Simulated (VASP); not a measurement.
Write the native input for VASP 6.6.1 that does the following.

- Task: single point
- Functional: LDA
- Potentials or basis: VASP PAW LDA potentials, release 64 (K_sv, Li_sv)
- Cutoff: 520 eV
- k mesh: 1 × 1 × 1
- Occupations: fermi-dirac, width 0.15 eV
- Spin: no spin polarisation
- Dipole correction: no
- Further INCAR settings: LREAL = Auto; ALGO = Normal; EDIFF = 1e-07; NBANDS = 88

The structure of K16Li (a cell with a defect) lies in POSCAR:

```
K16Li
1.0
    8.9520000000      0.0000000000      0.0000000000
    0.0000000000      8.9520000000      0.0000000000
    0.0000000000      0.0000000000      8.9520000000
K Li
16 1
Direct
   -0.0126787310      0.0230786416      0.0731233244
    0.5113270777      0.0286639857     -0.0479781055
    0.0338471850      0.4564343164      0.0190236819
   -0.0636282395      0.0132037534      0.4151921358
    0.1087354781      0.3032618409      0.3105898123
    0.4068141197      0.4699396783     -0.0977323503
    0.4986595174     -0.1819593387      0.5220397676
    0.6532953530      0.2990169794      0.1598413762
    0.0519548704      0.4974977659      0.6079758713
    0.2622542449      0.8336126005      0.2670576408
    0.3365840036      0.2175714924      0.6913873995
    0.6670464701      0.4880026810      0.5114834674
    0.7515750670      0.7103328865      0.2178395889
    0.8179512958      0.1910522788      0.7044124218
    0.1500446828      0.8963025022      0.8314566577
    0.7958556747      0.7207104558      0.8110031278
    0.3969615728      0.1574843610      0.3656724754
```

These files were run (other wordings do the same):

INCAR

```
SYSTEM = K16Li
ALGO = Normal
EDIFF = 1E-7
ENCUT = 520
ISIF = 2
ISMEAR = -1
LASPH = .TRUE.
LCHARG = .FALSE.
LREAL = Auto
LWAVE = .FALSE.
NBANDS = 88
NELM = 100
PREC = Accurate
SIGMA = 0.15
```

KPOINTS

```
k-points
0
G
  1 1 1
  0 0 0
```

Potentials or basis: VASP PAW LDA potentials, release 64 (K_sv, Li_sv).

Launch:

```console
$ cat potpaw_LDA.64/K_sv/POTCAR potpaw_LDA.64/Li_sv/POTCAR > POTCAR
$ mpirun -np 1 vasp_gam > vasp.out
```

It gave:

| Item | Value |
| --- | --- |
| Largest force | 1.054 eV/Å |
| Band gap on the k mesh | zero (an odd number of electrons rules out a gap without spin polarisation) |

Caveat: the k points lie up to 0.70 Å⁻¹ apart, too coarse for converged energies and pressures of a metal.

It took 71 s on 1 thread of Intel Xeon 8481C, on a shared host, peak memory 0.49 GiB.
